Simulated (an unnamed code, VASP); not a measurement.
## Cd3Se in VASP and in the unnamed code

The input INCAR:

```
SYSTEM = Cd3Se
PREC = Accurate ; ENCUT = 520
EDIFF = 1E-7 ; ISMEAR = -1
SIGMA = 0.05 ; LREAL = .False.
LASPH = .True. ; NELM = 100
ALGO = Normal ; ISIF = 2
LWAVE = .False. ; LCHARG = .True.
GGA = PS ; LELF = .True.
LVHAR = .True. ; NBANDS = 29
```

File KPOINTS:

```
Automatic mesh
0
Gamma
  9 9 9
  0 0 0
```

POSCAR

```
Cd3Se
1.0
   -2.0678107247      2.0678107247      6.1671823438
    2.0678107247     -2.0678107247      6.1671823438
    2.0678107247      2.0678107247     -6.1671823438
Cd Se
3 1
Direct
    0.5000000000      0.5000000000      0.0000000000
    0.2500000000      0.7500000000      0.5000000000
    0.7500000000      0.2500000000      0.5000000000
    0.0000000000      0.0000000000      0.0000000000
```

Contents of input.yaml:

```yaml
crystal:
  lattice:
    - [-2.0678107247, 2.0678107247, 6.1671823438]
    - [2.0678107247, -2.0678107247, 6.1671823438]
    - [2.0678107247, 2.0678107247, -6.1671823438]
  atoms:
    - { symbol: Cd, position: [0.5, 0.5, 0.0] }
    - { symbol: Cd, position: [0.25, 0.75, 0.5] }
    - { symbol: Cd, position: [0.75, 0.25, 0.5] }
    - { symbol: Se, position: [0.0, 0.0, 0.0] }
kpoints:
  mp_grid: { grid: [9, 9, 9] }
scf:
  occupations: { method: fermi_dirac, width: 0.05 }
hamiltonian:
  xc: pbesol
  pseudopotentials: { kind: all_electron, lapw: { basis_error: 0.001 } }
output:
  forces: true
  stress: true
  eigenvalues: true
```

Change from the starting cell: volume scaled by 1.04.

Alike in both runs: task single point; functional PBEsol; k mesh 9 × 9 × 9; occupations fermi-dirac, width 0.05 eV; no spin polarisation.

```csv
,VASP,unnamed code
version,VASP 6.6.1,unnamed code
potentials or method,"VASP PAW PBE potentials, release 64 (Cd, Se), cutoff 520 eV","all-electron LAPW, scalar-relativistic"
```

|  | VASP | unnamed code | unnamed code less VASP |
| --- | --- | --- | --- |
| gap on the k mesh at the Fermi level (eV) | none | none | - |
| pressure (GPa) | -4.6 | -4.8 | -0.20 |
| traceless stress, the component that is largest in VASP (GPa) | 2.10 | 2.22 | +0.118 |

VASP's potentials were made for PBE, not for PBEsol. A gap of «none» marks a metal or a gap that the smearing closes. The unnamed code ran all-electron here, and VASP with PAW potentials.

How long it took:

|  | VASP | unnamed code |
| --- | --- | --- |
| wall time | not given | 42 s |
| run on | 1 core | 2 threads |
| processor | AMD EPYC 9R45 (Zen 5) | Arm Neoverse V2 |
| launch command | `mpirun -np 1 vasp_std > vasp.out` | `dft run input.yaml --threads 2 --pin off --max-ram 8192MiB --backend cpu --events-out ev --progress --plain --runs-dir out` |

Each time is that of a single run on a host shared with other jobs, which can slow it. A time includes anything else that the run computed. The unnamed code was a development build.
